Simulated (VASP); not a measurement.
## VN2: single point with PBE

VN2:

```
CELL_PARAMETERS angstrom
-2.20718 2.20718 2.54635
2.20718 -2.20718 2.54635
2.20718 2.20718 -2.54635
ATOMIC_POSITIONS crystal
V 0.25000 0.25000 0.00000
V 0.75000 0.75000 0.00000
N 0.11357 0.61357 0.72715
N 0.61357 0.88643 0.50000
N 0.88643 0.38643 0.27285
N 0.38643 0.11357 0.50000
```

This cell differs from its parent crystal: strain +0.025 along x and y, +0.025 along z.

```yaml
Program: VASP 6.6.1
Task: single point
Functional: PBE
Potentials_or_basis: VASP PAW PBE potentials, release 64 (V_sv, N)
Cutoff: 520 eV
k_mesh: 16 × 16 × 16
Occupations: gaussian, width 0.15 eV
Spin: no spin polarisation
Dipole_correction: no
Further_INCAR_settings: ALGO = Normal; EDIFF = 1e-07; NBANDS = 32
```

```yaml
Pressure: -20.1 GPa
Largest_force: 0.487 eV/Å
Band_gap_on_the_k_mesh: zero (bands 23 and 24 overlap by 0.36 eV)
```

Forces in eV/Å, atoms in the order of the input:
```
V    0.000  0.000  0.000
V    0.000  0.000  0.000
N   -0.345 -0.345  0.000
N    0.345 -0.345  0.000
N    0.345  0.345  0.000
N   -0.345  0.345  0.000
```

Stress tensor (GPa, compression positive):
```
-21.40   0.00   0.00
  0.00 -21.40   0.00
  0.00   0.00 -17.63
```

Levels at points of the mesh, in eV from the Fermi level:
```
           k point  band 21  band 22  band 23  band 24  band 25  band 26
(0.00, 0.00, 0.00)    -2.37    -2.30    -2.30     0.70     0.91     0.91
(0.50, 0.00, 0.00)    -2.78    -2.78     0.16     0.16     0.66     0.66
(0.50, 0.50, 0.00)    -2.44    -2.31    -1.19    -0.02     0.78     1.01
(0.50, 0.50, 0.50)    -1.82    -0.18    -0.15    -0.05    -0.05     0.05
```

Run time: 11 min on 1 thread of Intel Xeon 8259CL, on a shared host, peak memory 0.51 GiB.

Caveat: the cell differs from its parent crystal (strain +0.025 along x and y, +0.025 along z); the cell stands under tension; the run has no spin polarisation.
